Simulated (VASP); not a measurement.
# W (I4/mmm) in VASP: a series of runs, part 2 of 2

VASP 6.6.1.

## 3. Single point, LDA

Contents of INCAR:

```
SYSTEM = W
PREC = Accurate
ENCUT = 500
EDIFF = 1E-6
ISMEAR = -1
SIGMA = 0.1
LREAL = .FALSE.
LASPH = .TRUE.
NELM = 120
ALGO = Normal
ISIF = 2
LWAVE = .FALSE.
LCHARG = .FALSE.
NBANDS = 13
GGA_COMPAT = .FALSE.
```

Contents of KPOINTS:

```
regular mesh
0
G
  14 14 14
  0 0 0
```

Contents of POSCAR:

```
W
1.0
   -1.6704297029      1.6704297029      1.4198652475
    1.6704297029     -1.6704297029      1.4198652475
    1.6704297029      1.6704297029     -1.4198652475
W
1
Direct
    0.0000000000      0.0000000000      0.0000000000
```

Potentials or basis: VASP PAW LDA potentials, release 64 (W_sv).

Run with:

```console
$ cat potpaw_LDA.64/W_sv/POTCAR > POTCAR
$ mpirun -np 1 vasp_std > vasp.out
```

OUTCAR:

```text
SYSTEM = W
   PREC = Accurate
   ENCUT = 500
   EDIFF = 1E-6
   ISMEAR = -1
   LREAL = .FALSE.
   LASPH = .TRUE.
   NELM = 120
   ISIF = 2

 ion  position               nearest neighbor table
   1  0.000  0.000  0.000-

  LATTYP: Found a body centered tetragonal cell.
 ALAT       =     3.3408594058
 C/A-ratio  =     0.8500000000

  Lattice vectors:

 A1 = (  -1.6704297029,   1.6704297029,   1.4198652475)
 A2 = (   1.6704297029,  -1.6704297029,   1.4198652475)
 A3 = (   1.6704297029,   1.6704297029,  -1.4198652475)

Analysis of symmetry for initial positions (statically):
=====================================================================
 Subroutine PRICEL returns:
 Original cell was already a primitive cell.

 Routine SETGRP: Setting up the symmetry group for a
 body centered tetragonal supercell.

 Subroutine GETGRP returns: Found 16 space group operations
 (whereof 16 operations were pure point group operations)
 out of a pool of 16 trial point group operations.

The static configuration has the point symmetry D_4h.

Analysis of symmetry for dynamics (positions and initial velocities):
[... 165 lines left out ...]
      1     -62.3921      2.00000
      2     -26.2581      2.00000
      3     -26.2581      2.00000
      4     -26.0775      2.00000
      5       1.7812      2.00000
      6       8.7685      2.00000
      7      11.1411      1.45034
      8      11.1411      1.45034
      9      11.7259      0.01512
     10      14.7321      0.00000
     11      25.1021      0.00000
     12      25.1021      0.00000
     13      28.4973      0.00000
[... 354 lines left out ...]
  band No.  band energies     occupation
      1     -62.2533      2.00000
      2     -27.3017      2.00000
      3     -26.6350      2.00000
      4     -26.4071      2.00000
      5       5.7401      2.00000
      6       7.7674      2.00000
      7       9.6881      2.00000
      8      12.8556      0.00000
      9      15.8580      0.00000
     10      16.0779      0.00000
     11      24.6614      0.00000
     12      25.1559      0.00000
     13      28.2640      0.00000

 [... further k-points ...]

------------------------ aborting loop because EDIFF is reached ----------------------------------------

  FORCE on cell =-STRESS in cart. coord.  units (eV):
  Direction    XX          YY          ZZ          XY          YZ          ZX
  --------------------------------------------------------------------------------------
  -------------------------------------------------------------------------------------
  Total       -1.6051637     -1.6051637      2.4062362      0.0000000     -0.0000000      0.0000000
  in kB     -162.2805172   -162.2805172    243.2681836      0.0000000     -0.0000000      0.0000000
  external PRESSURE =     -27.0976169 kB  Pullay stress =       0.0000000 kB

 VOLUME and BASIS-vectors are now :
 -----------------------------------------------------------------------------
  energy-cutoff  :      500.00
  volume of cell :       15.85
      direct lattice vectors                 reciprocal lattice vectors
    -1.670429703  1.670429703  1.419865247     0.000000000  0.299324179  0.352146093
     1.670429703 -1.670429703  1.419865247     0.299324179  0.000000000  0.352146093
     1.670429703  1.670429703 -1.419865247     0.299324179  0.299324179  0.000000000

 POSITION                                       TOTAL-FORCE (eV/Angst)
 -----------------------------------------------------------------------------------
      0.00000      0.00000      0.00000         0.000000     -0.000000      0.000000
 -----------------------------------------------------------------------------------
    total drift:                                0.000000     -0.000000      0.000000

  FREE ENERGIE OF THE ION-ELECTRON SYSTEM (eV)
  ---------------------------------------------------
  free  energy   TOTEN  =       -13.8380607625 eV

  energy  without entropy=      -13.8138640145  energy(sigma->0) =      -13.82596239
```

It took 48 s on 1 thread of Intel Xeon 8481C, shared host; peak memory 0.15 GiB.

Results:

| Item | Value |
| --- | --- |
| Free energy | -13.8381 eV |
| Pressure | -2.7 GPa |
| Band gap on the k mesh | zero (bands 7 and 8 overlap by 6.41 eV) |

Levels at points of the mesh, in eV from the Fermi level:
```
           k point  band 3  band 4  band 5  band 6  band 7  band 8  band 9  band 10  band 11  band 12
(0.00, 0.00, 0.00)  -37.50  -37.32   -9.46   -2.47   -0.10   -0.10    0.49     3.49    13.86    13.86
(0.50, 0.00, 0.00)  -37.93  -37.57   -6.14   -4.10    1.51    1.94    4.96     5.98    11.56    11.67
(0.50, 0.50, 0.00)  -37.62  -37.43   -6.22   -1.72    0.11    0.23    2.19     5.94    10.36    12.44
(0.50, 0.50, 0.50)  -38.50  -37.95   -5.96   -5.57    5.14    5.14    5.74     7.02     7.02    11.58
```

Caveat: the stress differs along the axes, from -16 to 24 GPa; spin-orbit coupling is left out, which moves the levels of the heavy elements.

## 4. Single point, LDA

Contents of INCAR:

```
SYSTEM = W
PREC     = Accurate       ! precision mode
ENCUT    = 500            ! plane-wave cutoff, eV
EDIFF    = 1E-6           ! SCF threshold, eV
ISMEAR   = -1             ! smearing method
SIGMA    = 0.1            ! smearing width, eV
LREAL    = .FALSE.        ! projectors in reciprocal space
LASPH    = .TRUE.         ! aspherical terms in the spheres
NELM     = 120            ! most SCF steps
ALGO     = Normal         ! electronic algorithm
ISIF     = 2              ! what is computed and relaxed
LWAVE    = .FALSE.        ! write WAVECAR
LCHARG   = .FALSE.        ! write CHGCAR
NBANDS   = 13             ! bands
GGA_COMPAT= .FALSE.
```

KPOINTS is that of step 3.

Contents of POSCAR:

```
W
1.0
   -1.5446556987      1.5446556987      1.6605048761
    1.5446556987     -1.5446556987      1.6605048761
    1.5446556987      1.5446556987     -1.6605048761
W
1
Direct
    0.0000000000      0.0000000000      0.0000000000
```

Potentials or basis: VASP PAW LDA potentials, release 64 (W_sv).

Run with:

```console
$ cat potpaw_LDA.64/W_sv/POTCAR > POTCAR
$ mpirun -np 1 vasp_std > vasp.out
```

OUTCAR:

```text
SYSTEM = W
   PREC = Accurate
   ENCUT = 500
   EDIFF = 1E-6
   ISMEAR = -1
   LREAL = .FALSE.
   LASPH = .TRUE.
   NELM = 120
   ISIF = 2

 ion  position               nearest neighbor table
   1  0.000  0.000  0.000-

  LATTYP: Found a body centered tetragonal cell.
 ALAT       =     3.0893113974
 C/A-ratio  =     1.0750000000

  Lattice vectors:

 A1 = (  -1.5446556987,   1.5446556987,   1.6605048761)
 A2 = (   1.5446556987,  -1.5446556987,   1.6605048761)
 A3 = (   1.5446556987,   1.5446556987,  -1.6605048761)
[... 561 lines left out ...]
     13      29.5109      0.00000

 [... further k-points ...]

------------------------ aborting loop because EDIFF is reached ----------------------------------------

  FORCE on cell =-STRESS in cart. coord.  units (eV):
  Direction    XX          YY          ZZ          XY          YZ          ZX
  --------------------------------------------------------------------------------------
  -------------------------------------------------------------------------------------
  Total        0.0517139      0.0517139     -1.9644859      0.0000000     -0.0000000      0.0000000
  in kB        5.2282254      5.2282254   -198.6076449      0.0000000     -0.0000000      0.0000000
  external PRESSURE =     -62.7170647 kB  Pullay stress =       0.0000000 kB

 VOLUME and BASIS-vectors are now :
 -----------------------------------------------------------------------------
  energy-cutoff  :      500.00
  volume of cell :       15.85
      direct lattice vectors                 reciprocal lattice vectors
    -1.544655699  1.544655699  1.660504876     0.000000000  0.323696731  0.301113238
     1.544655699 -1.544655699  1.660504876     0.323696731  0.000000000  0.301113238
     1.544655699  1.544655699 -1.660504876     0.323696731  0.323696731  0.000000000

 POSITION                                       TOTAL-FORCE (eV/Angst)
 -----------------------------------------------------------------------------------
      0.00000      0.00000      0.00000        -0.000000      0.000000     -0.000000
 -----------------------------------------------------------------------------------
    total drift:                                0.000000     -0.000000      0.000000

  FREE ENERGIE OF THE ION-ELECTRON SYSTEM (eV)
  ---------------------------------------------------
  free  energy   TOTEN  =       -14.0510775129 eV

  energy  without entropy=      -14.0335539889  energy(sigma->0) =      -14.04231575
```

Run time: 32 s. Hardware: 1 thread of Intel Xeon 8481C, shared host; peak memory 0.15 GiB.

What came out:

| Quantity | Value |
| --- | --- |
| Free energy | -14.0511 eV |
| Pressure | -6.3 GPa |
| Band gap on the k mesh | zero (bands 7 and 8 overlap by 5.70 eV) |

Levels at points of the mesh, in eV from the Fermi level:
| k point | band 5 | band 6 | band 7 | band 8 | band 9 | band 10 |
| --- | --- | --- | --- | --- | --- | --- |
| (0.00, 0.00, 0.00) | -9.57 | -1.53 | -1.53 | -0.63 | 1.49 | 2.70 |
| (0.50, 0.00, 0.00) | -6.29 | -3.25 | 0.64 | 1.35 | 3.15 | 5.96 |
| (0.50, 0.50, 0.00) | -6.28 | -4.20 | 1.20 | 2.89 | 3.48 | 6.23 |
| (0.50, 0.50, 0.50) | -5.98 | -5.76 | 4.92 | 5.24 | 5.24 | 7.06 |

Caveat: the stress differs along the axes, from -20 to 1 GPa; spin-orbit coupling is left out, which moves the levels of the heavy elements.

## 5. Overview

```tsv
cell	gap on the mesh (eV)	pressure (GPa)
a = 2.753 Å, angles 113.5, 113.5, 101.8°, 1 atom	none	-4.4
a = 2.756 Å, angles 105.4, 105.4, 118.0°, 1 atom	none	-2.7
a = 2.744 Å, angles 111.5, 111.5, 105.5°, 1 atom	none	-6.3
```

Alike in all rows: task single point; level LDA; potentials or basis VASP PAW LDA potentials, release 64 (W_sv); no spin polarisation; k mesh 14 × 14 × 14; cutoff (eV) 500; smearing fermi-dirac 0.1 eV.

Caveats: spin-orbit coupling is left out, which moves the levels of the heavy elements; the stress differs along the axes, from -25 to 6 GPa (at least some runs); the stress differs along the axes, from -16 to 24 GPa (at least some runs); the stress differs along the axes, from -20 to 1 GPa (at least some runs).

Absolute energies hang on the potentials; compare differences alone.
